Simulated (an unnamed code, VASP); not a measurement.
**Li2O: VASP beside the unnamed code**

```xyz
3
Lattice="0.0000 2.3129 2.3129 2.3129 0.0000 2.3129 2.3129 2.3129 0.0000" Properties=species:S:1:pos:R:3 pbc="T T T"
Li    1.1565    1.0767    1.1565
Li    3.4694    3.3896    3.4694
O     0.0000    0.0692    0.0000
```

Change from the starting cell: mode 5 frozen in at -0.080 Å and mode 6 at +0.000 Å (largest displacements).

Alike in both runs: task single point; functional PBE; k mesh 8 × 8 × 8; occupations gaussian, width 0.05 eV; no spin polarisation.

|  | VASP | unnamed code |
| --- | --- | --- |
| version | VASP 6.6.1 | unnamed code |
| potentials or method | VASP PAW PBE potentials, release 64 (Li_sv, O), cutoff 750 eV | scalar-relativistic, plane waves, PAW |
| valence electrons in the cell | 12 | 12 |

|  | VASP | unnamed code | unnamed code less VASP |
| --- | --- | --- | --- |
| gap on the k mesh at the Fermi level (eV) | 4.91 | 4.92 | +0.013 |
| least direct gap on the mesh (eV) | 5.18 | 5.18 | 0.000 |
| pressure (GPa) | 0.8 | 1.1 | +0.27 |
| traceless stress, the component that is largest in VASP (GPa) | -0.61 | -0.57 | +0.038 |
| rms of the force components (eV/Å) | 0.304 | 0.294 | -0.0100 |

Atom by atom the forces differ by 0.010 eV/Å (rms over components).

How long it took:

- unnamed code: 1.5 s of wall time on 1 thread of an Arm Neoverse V2, started by `dft run input.yaml --threads 1 --pin off --max-ram 2048MiB --backend cpu --events-out ev --progress --plain --runs-dir out`.

Each run was timed once on a shared host, so it is rough. A time includes anything else that the run computed. The unnamed code was a development build.
